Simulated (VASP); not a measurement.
Write the native input for VASP 6.6.1 that does the following.

```yaml
Task: single point
Functional: PBE
Potentials_or_basis: VASP PAW PBE potentials, release 64 (Ca_sv, O)
Cutoff: 600 eV
k_mesh: 8 × 8 × 8
Occupations: gaussian, width 0.02 eV
Spin: no spin polarisation
Dipole_correction: no
Further_INCAR_settings: ALGO = Normal; EDIFF = 1e-06; NBANDS = 15
```

The structure of CaO lies in POSCAR:

```
CaO
1.0
    0.0000000000      2.3661295854      2.3661295854
    2.3661295854      0.0000000000      2.3661295854
    2.3661295854      2.3661295854      0.0000000000
Ca O
1 1
Direct
    0.0000000000      0.0000000000      0.0000000000
    0.5000000000      0.5000000000      0.5000000000
```

These files were run (other wordings do the same):

INCAR

```
SYSTEM = CaO
ALGO = Normal ; EDIFF = 1E-6
ENCUT = 600 ; GGA = PE
GGA_COMPAT = .False. ; ISIF = 2
ISMEAR = 0 ; LASPH = .True.
LCHARG = .False. ; LREAL = .False.
LWAVE = .False. ; NBANDS = 15
NELM = 120 ; PREC = Accurate
SIGMA = 0.02
```

KPOINTS

```
k-points
0
Gamma
  8 8 8
  0 0 0
```

Potentials or basis: VASP PAW PBE potentials, release 64 (Ca_sv, O).

Launch:

```sh
$ cat potpaw_PBE.64/Ca_sv/POTCAR potpaw_PBE.64/O/POTCAR > POTCAR
$ mpirun -np 1 vasp_std > vasp.out
```

It gave:

```json
{"Pressure": "8.0 GPa", "Band gap on the k mesh": "3.62 eV (least direct gap 3.98 eV)"}
```

Caveat: the cell stands under pressure.

Run time: 14 s on 1 thread of Intel Xeon 8481C (shared host), peak memory 0.16 GiB.
